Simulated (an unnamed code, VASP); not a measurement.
# LaNb2F3: VASP beside the unnamed code

```xyz
6
Lattice="5.2326 0.0000 0.0000 -2.6163 4.5315 0.0000 0.0000 0.0000 3.9475" Properties=species:S:1:pos:R:3 pbc="T T T"
La    0.0000    0.0000    0.0000
Nb    2.6163    1.5105    0.0000
Nb    0.0000    3.0210    0.0000
F     2.6163    0.0000    1.9738
F    -1.3081    2.2658    1.9738
F     1.3081    2.2658    1.9738
```

Change from the starting cell: species swapped into the LuB2Ru3 type (P6/mmm, No. 191).

Alike in both runs: task relaxation of cell and atoms; functional PBE; k mesh 12 × 12 × 10; occupations gaussian, width 0.1 eV; no spin polarisation.

|  | VASP | unnamed code |
| --- | --- | --- |
| version | VASP 6.6.1 | unnamed code |
| potentials or method | VASP PAW PBE potentials, release 64 (La, Nb_sv, F) | scalar-relativistic, plane waves, PAW |
| plane-wave cutoff (eV) | 600 | 420 |
| valence electrons in the cell | 58 | 58 |

```tsv
	VASP	unnamed code	unnamed code less VASP
gap on the k mesh at the Fermi level, each at its own relaxed structure (eV)	none	none	-
relaxed volume (Å³/atom)	15.53	15.59	+0.060
relaxed length of the cell vector where the two differ most in proportion (Å)	3.950	3.956	+0.0061
```

A gap of «none» marks a metal or a gap that the smearing closes.

Neither program's run includes spin-orbit coupling.

Time and hardware:

|  | VASP | unnamed code |
| --- | --- | --- |
| wall time | not given | 83 s |
| run on | 1 core | 1 thread |
| processor | Intel Xeon 8259CL | Intel Xeon 6975P-C (Granite Rapids) |
| launch command | `mpirun -np 1 vasp_std > vasp.out` | `dft run input.yaml --threads 1 --pin off --max-ram 2560MiB --backend cpu --events-out ev --progress --plain --runs-dir out` |

Each time is that of a single run on a shared host, so it is rough. The unnamed code's time covers its whole relaxation, of 4 steps. The unnamed code was a development build.
